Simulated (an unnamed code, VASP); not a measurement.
# SiBr5 in VASP and in the unnamed code

```xyz
6
Lattice="5.6200 0.0000 0.0000 0.0000 5.6200 0.0000 0.0000 0.0000 5.6200" Properties=species:S:1:pos:R:3 pbc="T T T"
Si    0.0000    0.0000    0.0000
Br    4.3499    4.3499    1.2701
Br    4.3499    1.2701    4.3499
Br    1.2701    4.3499    4.3499
Br    1.2701    1.2701    1.2701
Br    2.8100    2.8100    2.8100
```

Alike in both runs: task relaxation of cell and atoms; functional PBE; k mesh 3 × 3 × 3; occupations gaussian, width 0.2 eV; no spin polarisation.

```csv
,VASP,unnamed code
version,VASP 6.6.1,unnamed code
potentials or method,"VASP PAW PBE potentials, release 64 (Si, Br), cutoff 600 eV","scalar-relativistic, plane waves, PAW"
valence electrons in the cell,39,39
```

The unnamed code gave:

* relaxed volume (Å³/atom): 40.41
* relaxed length of the cell vector where the two differ most in proportion (Å): 6.236

Question: Which values does VASP return?

Answer: Relaxed volume (Å³/atom): 44.62; relaxed length of the cell vector where the two differ most in proportion (Å): 6.445.

The k mesh is coarse, so the values compare programs but aren't converged. Noted on VASP's run: the volume moved by over 15 %.

Cost of the runs:

|  | VASP | unnamed code |
| --- | --- | --- |
| wall time | not given | 28 s |
| run on | 1 core | 1 thread |
| processor | Intel Xeon 8259CL | Intel Xeon at 2.5 GHz (Skylake/Cascade Lake) |
| launch command | `mpirun -np 1 vasp_std > vasp.out` | `dft run input.yaml --threads 1 --pin off --max-ram 2560MiB --backend cpu --events-out ev --progress --plain --runs-dir out` |

Each run was timed once on a host shared with other jobs, which can slow it. The unnamed code's time covers its whole relaxation, of 5 steps. The unnamed code was a development build.
